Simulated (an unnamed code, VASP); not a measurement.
MoSe: VASP beside the unnamed code

File INCAR:

```
SYSTEM = MoSe
PREC = Accurate
ENCUT = 520
EDIFF = 1E-6
ISMEAR = 0
SIGMA = 0.1
LREAL = .False.
LASPH = .True.
NELM = 150
ALGO = Normal
ISIF = 2
LWAVE = .False.
LCHARG = .True.
LMAXMIX = 4
LDAU = .True.
LDAUTYPE = 2
LDAUL = 2 -1
LDAUU = 4.38 0
LDAUJ = 0 0
LDAUPRINT = 1
GGA = PE
LELF = .True.
LVHAR = .True.
NBANDS = 17
```

KPOINTS

```
regular mesh
0
Gamma
  12 12 12
  0 0 0
```

Contents of POSCAR:

```
MoSe
1.0
    0.0000000000      2.9703041118      2.9703041118
    2.9703041118      0.0000000000      2.9703041118
    2.9703041118      2.9703041118      0.0000000000
Mo Se
1 1
Direct
    0.0000000000      0.0000000000      0.0000000000
    0.2500000000      0.2500000000      0.2500000000
```

Input for the unnamed code:

```yaml
crystal:
  lattice:
    - [0.0, 2.9703043767, 2.9703043767]
    - [2.9703043767, 0.0, 2.9703043767]
    - [2.9703043767, 2.9703043767, 0.0]
  atoms:
    - { symbol: Mo, position: [0.0, 0.0, 0.0] }
    - { symbol: Se, position: [0.25, 0.25, 0.25] }
basis:
  ecutwfc: 420
kpoints:
  mp_grid: { grid: [12, 12, 12] }
hamiltonian:
  xc: pbe
  hubbard: { sites: [{ species: Mo, l: d, u_eff: 4.38 }] }
scf:
  occupations: { method: gaussian, width: 0.1 }
output:
  forces: true
  stress: true
  eigenvalues: true
```

Alike in both runs: task single point; functional PBE; k mesh 12 × 12 × 12; occupations gaussian, width 0.1 eV; no spin polarisation; Hubbard terms Mo d U = 4.38 eV.

|  | VASP | unnamed code |
| --- | --- | --- |
| version | VASP 6.6.1 | unnamed code |
| potentials or method | VASP PAW PBE potentials, release 64 (Mo_sv, Se) | scalar-relativistic, plane waves, PAW |
| plane-wave cutoff (eV) | 520 | 420 |
| valence electrons in the cell | 20 | 30 |

|  | VASP | unnamed code | unnamed code less VASP |
| --- | --- | --- | --- |
| pressure (GPa) | -0.7 | 1.7 | +2.44 |

The programs project onto different local orbitals, so the same U acts differently, and such runs can settle in different states. VASP's potentials hold 20 valence electrons a cell and the unnamed code's 30, so a difference there can come from the potentials and not from the codes.

Cost of the runs:

|  | VASP | unnamed code |
| --- | --- | --- |
| wall time | not given | 7.6 s |
| run on | 1 core | 1 thread |
| processor | Intel Xeon 6975P-C (Granite Rapids) | Intel Xeon Platinum 8375C (Ice Lake) |
| launch command | `mpirun -np 1 vasp_std > vasp.out` | `dft run input.yaml --threads 1 --pin off --max-ram 2560MiB --backend cpu --events-out ev --progress --plain --runs-dir out` |

Each time is that of a single run on a host shared with other jobs, which can slow it. A run may also have computed things that aren't shown. The unnamed code was a development build. These times show the scale of the cost.
